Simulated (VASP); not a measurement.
# Ni (Fm-3m) in VASP: single point with PBE

Aim: the single point of Ni with PBE.

Program: VASP 6.6.1. These are calculated values, not measurements. Logs are shortened: lines on timing, memory, paths and dates and some standing lists are left out, and cuts for length are marked.

**1. The cell of the first run**

It takes space group Fm-3m (No. 225, cubic). The conventional cell has a = 3.513 Å, b = 3.513 Å, c = 3.513 Å, α = 90.00°, β = 90.00°, γ = 90.00°. Ni (site symmetry m-3m) has 12 Ni at 2.48 Å within 3.3 Å.

**2. Single point, PBE**

Contents of INCAR:

```
  PREC = Accurate
  ENCUT = 600
  EDIFF = 1E-6
  ISMEAR = -1
  SIGMA = 0.1
  LREAL = F
  LASPH = T
  NELM = 120
  ALGO = Normal
  ISIF = 2
  LWAVE = F
  LCHARG = F
  GGA = PE
  NBANDS = 28
  GGA_COMPAT = F
```

Contents of KPOINTS:

```
regular mesh
0
Gamma
  2 2 2
```

Contents of POSCAR:

```
Ni
1.0
    3.5129815000      0.0000000000      0.0000000000
    0.0000000000      3.5129815000      0.0000000000
    0.0000000000      0.0000000000      3.5129815000
Ni
4
Direct
    0.5000000000      0.5000000000      0.0000000000
    0.0000000000      0.0000000000      0.0000000000
    0.5000000000      0.0000000000      0.5000000000
    0.0000000000      0.5000000000      0.5000000000
```

Potentials or basis: VASP PAW PBE potentials, release 64 (Ni).

Run with:

```sh
$ cat potpaw_PBE.64/Ni/POTCAR > POTCAR
$ mpirun -np 1 vasp_std > vasp.out
```

OUTCAR:

```text
PREC = Accurate
   ENCUT = 600
   EDIFF = 1E-6
   ISMEAR = -1
   LREAL = F
   LASPH = T
   NELM = 120
   ISIF = 2
   GGA = PE

 ion  position               nearest neighbor table
   1  0.500  0.500  0.000-   2 2.48   3 2.48   4 2.48   3 2.48   4 2.48   2 2.48   3 2.48   3 2.48
                             2 2.48   4 2.48   4 2.48   2 2.48
   2  0.000  0.000  0.000-   1 2.48   3 2.48   4 2.48   3 2.48   4 2.48   1 2.48   4 2.48   4 2.48
                             1 2.48   3 2.48   3 2.48   1 2.48
   3  0.500  0.000  0.500-   1 2.48   2 2.48   4 2.48   1 2.48   2 2.48   1 2.48   4 2.48   1 2.48
                             2 2.48   4 2.48   2 2.48   4 2.48
   4  0.000  0.500  0.500-   1 2.48   2 2.48   3 2.48   1 2.48   2 2.48   2 2.48   3 2.48   2 2.48
                             1 2.48   3 2.48   1 2.48   3 2.48

  LATTYP: Found a simple cubic cell.
 ALAT       =     3.5129815000

  Lattice vectors:

 A1 = (   3.5129815000,   0.0000000000,   0.0000000000)
 A2 = (   0.0000000000,   3.5129815000,   0.0000000000)
 A3 = (   0.0000000000,   0.0000000000,   3.5129815000)

Analysis of symmetry for initial positions (statically):
=====================================================================
 Subroutine PRICEL returns following result:

  LATTYP: Found a face centered cubic cell.
 ALAT       =     3.5129815000

  Lattice vectors:

 A1 = (   1.7564907500,  -1.7564907500,   0.0000000000)
 A2 = (   1.7564907500,   0.0000000000,   1.7564907500)
 A3 = (   0.0000000000,  -1.7564907500,   1.7564907500)

   4 primitive cells build up your supercell.

 Routine SETGRP: Setting up the symmetry group for a
 simple cubic supercell.

 Subroutine GETGRP returns: Found 48 space group operations
 (whereof 48 operations were pure point group operations)
 out of a pool of 48 trial point group operations.

The static configuration has the point symmetry O_h .

Analysis of symmetry for dynamics (positions and initial velocities):
=====================================================================
 Subroutine PRICEL returns following result:

  LATTYP: Found a face centered cubic cell.
 ALAT       =     3.5129815000

  Lattice vectors:

 A1 = (   1.7564907500,  -1.7564907500,   0.0000000000)
 A2 = (   1.7564907500,   0.0000000000,   1.7564907500)
 A3 = (   0.0000000000,  -1.7564907500,   1.7564907500)

   4 primitive cells build up your supercell.

 Routine SETGRP: Setting up the symmetry group for a
 simple cubic supercell.

 Subroutine GETGRP returns: Found 48 space group operations
 (whereof 48 operations were pure point group operations)
 out of a pool of 48 trial point group operations.

The dynamic configuration has the point symmetry O_h .

 Subroutine INISYM returns: Found 48 space group operations
 (whereof 48 operations are pure point group operations),
 and found     4 'primitive' translations

----------------------------------------------------------------------------------------

                                     Primitive cell

  volume of cell :      10.8385

  direct lattice vectors                    reciprocal lattice vectors
     1.756490750 -1.756490750  0.000000000     0.284658487 -0.284658487 -0.284658487
     1.756490750  0.000000000  1.756490750     0.284658487  0.284658487  0.284658487
     0.000000000 -1.756490750  1.756490750    -0.284658487 -0.284658487  0.284658487

  length of vectors
     2.484053041  2.484053041  2.484053041     0.493042963  0.493042963  0.493042963

  position of ions in fractional coordinates (direct lattice)
     0.000000000  1.000000000  1.000000000

  ion indices of the primitive-cell ions
   primitive index   ion index
                 1           1

----------------------------------------------------------------------------------------

 KPOINTS: regular mesh

Automatic generation of k-mesh.
 Grid dimensions read from file:
 generate k-points for:    2    2    2

 Generating k-lattice:

  Cartesian coordinates                     Fractional coordinates (reciprocal lattice)
     0.142329244  0.000000000  0.000000000     0.500000000  0.000000000  0.000000000
     0.000000000  0.142329244  0.000000000     0.000000000  0.500000000  0.000000000
     0.000000000  0.000000000  0.142329244     0.000000000  0.000000000  0.500000000

  Length of vectors
     0.142329244  0.142329244  0.142329244

  Shift w.r.t. Gamma in fractional coordinates (k-lattice)
     0.000000000  0.000000000  0.000000000

 Subroutine IBZKPT returns following result:
 ===========================================

 Found      4 irreducible k-points:

 Following reciprocal coordinates:
            Coordinates               Weight
  0.000000  0.000000  0.000000      1.000000
  0.500000  0.000000  0.000000      3.000000
  0.500000  0.500000  0.000000      3.000000
  0.500000  0.500000  0.500000      1.000000
   k-points           NKPTS =      4   k-points in BZ     NKDIM =      4   number of bands    NBANDS=     28
   number of dos      NEDOS =    301   number of ions     NIONS =      4
   total plane-waves  NPLWV =  21952
   dimension x,y,z NGX =    28 NGY =   28 NGZ =   28
   dimension x,y,z NGXF=    56 NGYF=   56 NGZF=   56
   ions per type =               4
   NGX,Y,Z   is equivalent  to a cutoff of  13.25, 13.25, 13.25 a.u.
   NGXF,Y,Z  is equivalent  to a cutoff of  26.50, 26.50, 26.50 a.u.
 SYSTEM =  unknown system
   PREC   = accura    normal or accurate (medium, high low for compatibility)
   ISTART =      0    job   : 0-new  1-cont  2-samecut
   ICHARG =      2    charge: 1-file 2-atom 10-const
   ISPIN  =      1    spin polarized calculation?
   LNONCOLLINEAR =      F non collinear calculations
   LSORBIT =      F    spin-orbit coupling
   LASPH  =      T    aspherical Exc in radial PAW
   ENCUT  =  600.0 eV  44.10 Ry    6.64 a.u.   7.02  7.02  7.02*2*pi/ulx,y,z
   NELM   =    120;   NELMIN=  2; NELMDL= -5     # of ELM steps
   EDIFF  = 0.1E-05   stopping-criterion for ELM
   LREAL  =      F    real-space projection
   EDIFFG = 0.1E-04   stopping-criterion for IOM
   NSW    =      0    number of steps for IOM
   IBRION =     -1    ionic relax: 0-MD 1-quasi-New 2-CG
   NFREE  =      0    steps in history (QN), initial steepest desc. (CG)
   ISIF   =      2    stress and relaxation
   ISYM   =      2    0-nonsym 1-usesym 2-fastsym
   POTIM  = 0.5000    time-step for ionic-motion
   TEBEG  =    0.0;   TEEND  =   0.0 temperature during run
   PSTRESS=    0.0 pullay stress
   NELECT =      40.0000    total number of electrons
   NUPDOWN=      -1.0000    fix difference up-down
   EMIN   =  10.00;   EMAX   =-10.00  energy-range for DOS
   EFERMI =   0.00;   METHOD = LEGACY
   ISMEAR =    -1;   SIGMA  =   0.10  broadening in eV -4-tet -1-fermi 0-gaus
   EFERMI_NEDOS =   21; number of points for ismear=-14 and -15
   IALGO  =     38    algorithm
   IMIX   =      4    mixing-type and parameters
     AMIX     =   0.40;   BMIX     =  1.00
     AMIX_MAG =   1.60;   BMIX_MAG =  1.00
  volume/ion in A,a.u.               =      10.84        73.14
  Fermi-wavevector in a.u.,A,eV,Ry     =   1.593745  3.011742 34.559133  2.540025
  Thomas-Fermi vector in A             =   2.691928
   LORBIT       =      0    0 simple, 1 ext, 2 COOP (PROOUT), +10 PAW based schemes
   GGA     = PE    functional components
   LHFCALC =     F    Hartree Fock is set to
   AEXX    =    0.0000 exact exchange contribution
   IVDW    =     0    specifies the selected vdW correction
   LEPSILON=     F    determine dielectric tensor
   LRPA    =     F    only Hartree local field effects (RPA)
 non-spin polarized calculation
  energy-cutoff  :      600.00
  volume of cell :       43.35
 maximum number of plane-waves:      1472
   NGX = 15   NGY = 15   NGZ = 15

 number of electron      39.9999970 magnetization

 Free energy of the ion-electron system (eV)
  ---------------------------------------------------
  ext. energy  EPLUGINS =         0.00000000
  ---------------------------------------------------
  free energy    TOTEN  =       -21.54981814 eV

  energy without entropy =      -21.14523288  energy(sigma->0) =      -21.34752551

 E-fermi :   9.2091     XC(G=0): -13.2937

 val. band max:        9.0969997449   @ k =   0.5000   0.5000   0.5000
 cond. band min:       9.2620792463   @ k =   0.0000   0.0000   0.0000
 fundamental gap:      0.1650795015
 Fermi energy:         9.2091479292

 k-point     1 :       0.0000    0.0000    0.0000
  band No.  band energies     occupation
      1       0.3706      2.00000
      2       4.8701      2.00000
      3       4.8701      2.00000
      4       4.8701      2.00000
      5       5.4317      2.00000
      6       5.4317      2.00000
      7       5.4317      2.00000
      8       7.2526      2.00000
      9       7.2526      2.00000
     10       7.2526      2.00000
     11       8.3559      1.99961
     12       8.3559      1.99961
     13       9.0761      1.58189
     14       9.0761      1.58189
     15       9.0761      1.58189
     16       9.2621      0.74135
     17       9.2621      0.74135
     18       9.2621      0.74135
     19       9.2621      0.74135
     20       9.2621      0.74135
     21       9.2621      0.74135
     22      11.8493      0.00000
     23      11.8493      0.00000
     24      11.8493      0.00000
     25      18.7545      0.00000
     26      18.7545      0.00000
     27      18.7545      0.00000
     28      24.2843      0.00000

 k-point     2 :       0.5000    0.0000    0.0000
  band No.  band energies     occupation
      1       3.2782      2.00000
      2       3.2782      2.00000
      3       5.7717      2.00000
      4       5.7717      2.00000
      5       6.3030      2.00000
      6       6.3030      2.00000
      7       6.5609      2.00000
      8       6.5609      2.00000
      9       6.5609      2.00000
     10       6.5609      2.00000
     11       7.7234      2.00000
     12       7.7234      2.00000
     13       8.1069      1.99997
     14       8.1069      1.99997
     15       8.1069      1.99997
     16       8.1069      1.99997
     17       8.2814      1.99981
     18       8.2814      1.99981
     19       8.7102      1.98648
     20       8.7102      1.98648
     21       9.2632      0.73618
     22       9.2632      0.73618
     23      17.2294      0.00000
     24      17.2294      0.00000
     25      17.2294      0.00000
     26      17.2294      0.00000
     27      19.4603      0.00000
     28      19.4603      0.00000

 k-point     3 :       0.5000    0.5000    0.0000
  band No.  band energies     occupation
      1       5.2502      2.00000
      2       5.2502      2.00000
      3       5.2502      2.00000
      4       5.2502      2.00000
      5       6.5698      2.00000
      6       6.5698      2.00000
      7       6.5698      2.00000
      8       6.5698      2.00000
      9       6.8381      2.00000
     10       6.8381      2.00000
     11       6.8381      2.00000
     12       6.8381      2.00000
     13       7.9098      2.00000
     14       7.9098      2.00000
     15       7.9098      2.00000
     16       7.9098      2.00000
     17       8.3213      1.99972
     18       8.3213      1.99972
     19       8.3213      1.99972
     20       8.3213      1.99972
     21      10.5848      0.00000
     22      10.5848      0.00000
     23      10.5848      0.00000
     24      10.5848      0.00000
     25      21.0280      0.00000
     26      21.0280      0.00000
     27      21.0280      0.00000
     28      21.0280      0.00000

 k-point     4 :       0.5000    0.5000    0.5000
  band No.  band energies     occupation
      1       4.7257      2.00000
      2       4.7257      2.00000
      3       4.7257      2.00000
      4       4.7257      2.00000
      5       7.2141      2.00000
      6       7.2141      2.00000
      7       7.2141      2.00000
      8       7.2141      2.00000
      9       7.2141      2.00000
     10       7.2141      2.00000
     11       7.2141      2.00000
     12       7.2141      2.00000
     13       9.0840      1.55523
     14       9.0840      1.55523
     15       9.0840      1.55523
     16       9.0840      1.55523
     17       9.0840      1.55523
     18       9.0840      1.55523
     19       9.0840      1.55523
     20       9.0840      1.55523
     21       9.0970      1.50853
     22       9.0970      1.50853
     23       9.0970      1.50853
     24       9.0970      1.50853
     25      15.2587      0.00000
     26      15.2587      0.00000
     27      15.2587      0.00000
     28      15.2587      0.00000

------------------------ aborting loop because EDIFF is reached ----------------------------------------

  FORCE on cell =-STRESS in cart. coord.  units (eV):
  Direction    XX          YY          ZZ          XY          YZ          ZX
  --------------------------------------------------------------------------------------
  -------------------------------------------------------------------------------------
  Total        0.0422356      0.0422356      0.0422356      0.0000000     -0.0000000      0.0000000
  in kB        1.5608535      1.5608535      1.5608535      0.0000000     -0.0000000      0.0000000
  external PRESSURE =       1.5608535 kB  Pullay stress =       0.0000000 kB

 VOLUME and BASIS-vectors are now :
 -----------------------------------------------------------------------------
  energy-cutoff  :      600.00
  volume of cell :       43.35
      direct lattice vectors                 reciprocal lattice vectors
     3.512981500  0.000000000  0.000000000     0.284658487  0.000000000  0.000000000
     0.000000000  3.512981500  0.000000000     0.000000000  0.284658487  0.000000000
     0.000000000  0.000000000  3.512981500     0.000000000  0.000000000  0.284658487

 POSITION                                       TOTAL-FORCE (eV/Angst)
 -----------------------------------------------------------------------------------
      1.75649      1.75649      0.00000         0.000000     -0.000000     -0.000000
      0.00000      0.00000      0.00000        -0.000000      0.000000      0.000000
      1.75649      0.00000      1.75649         0.000000      0.000000     -0.000000
      0.00000      1.75649      1.75649         0.000000      0.000000     -0.000000
 -----------------------------------------------------------------------------------
    total drift:                                0.000000      0.000000      0.000000

  FREE ENERGIE OF THE ION-ELECTRON SYSTEM (eV)
  ---------------------------------------------------
  free  energy   TOTEN  =       -21.5498181400 eV

  energy  without entropy=      -21.1452328832  energy(sigma->0) =      -21.34752551
```

Run time: 13 s. Hardware: 1 thread of AMD EPYC 7R13, shared host; peak memory 0.12 GiB.

What came out:

```
Free energy            : -21.5498 eV
Pressure               : 0.2 GPa
Band gap on the k mesh : zero (band 20 reaches 9.26 eV, above the bottom of band 21 at 9.10 eV)
```

Levels at points of the mesh, in eV from the Fermi level:
| k point | band 18 | band 19 | band 20 | band 21 | band 22 | band 23 |
| --- | --- | --- | --- | --- | --- | --- |
| (0.00, 0.00, 0.00) | 0.05 | 0.05 | 0.05 | 0.05 | 2.64 | 2.64 |
| (0.50, 0.00, 0.00) | -0.93 | -0.50 | -0.50 | 0.05 | 0.05 | 8.02 |
| (0.50, 0.50, 0.00) | -0.89 | -0.89 | -0.89 | 1.38 | 1.38 | 1.38 |
| (0.50, 0.50, 0.50) | -0.13 | -0.13 | -0.13 | -0.11 | -0.11 | -0.11 |

Caveat: the k points lie up to 0.89 Å⁻¹ apart; the run has no spin polarisation. Spin polarisation is off, so any magnetic state and its effect on volume and gap are missing.
